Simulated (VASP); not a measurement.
The system is CoO.

```
CELL_PARAMETERS angstrom
2.85630 0.00000 0.00000
-1.42815 2.47363 0.00000
0.00000 0.00000 2.78761
ATOMIC_POSITIONS crystal
Co 0.00000 0.00000 0.00000
O 0.66667 0.33333 0.50000
```

Base run:

```yaml
Program: VASP 6.6.1
Functional: LDA
Potentials_or_basis: VASP PAW LDA potentials, release 64 (Co, O)
Cutoff: 600 eV
k_mesh: 8 × 8 × 7
Occupations: gaussian, width 0.05 eV
Spin: collinear spin, ferromagnetic start
Starting_moments: "[2.77, 0.38] μB"
Hubbard_terms: Co d U = 2.0 eV
```

Its results: pressure -22.5 GPa; site moments Co +2.60; O +0.35 μB.

Problem. The run is repeated on the same cell with these changes: moments at the start from [2.77, 0.38] to [2.58, 0.26]; fixed moment from none to 2.7 μB. What comes out?

Solution. Pressure -24.1 GPa; site moments Co +2.42; O +0.24 μB.

Caveats: a cell with one magnetic atom can't hold antiferromagnetic order, which such compounds often take; the stress differs along the axes, from -28 to -20 GPa (at least some runs); the stress differs along the axes, from -29 to -22 GPa (at least some runs); the total moment is fixed, so each spin has its own Fermi level and the state may be an excited one (at least some runs).

Run times: two timed runs behind this (LDA+U single point; inputs of 2 atoms) needed 32 s of wall time each, on one MPI rank of Intel Xeon 8481C. Launch command: `mpirun -np 1 vasp_std > vasp.out`. The hosts were shared with other jobs, which can slow a run.
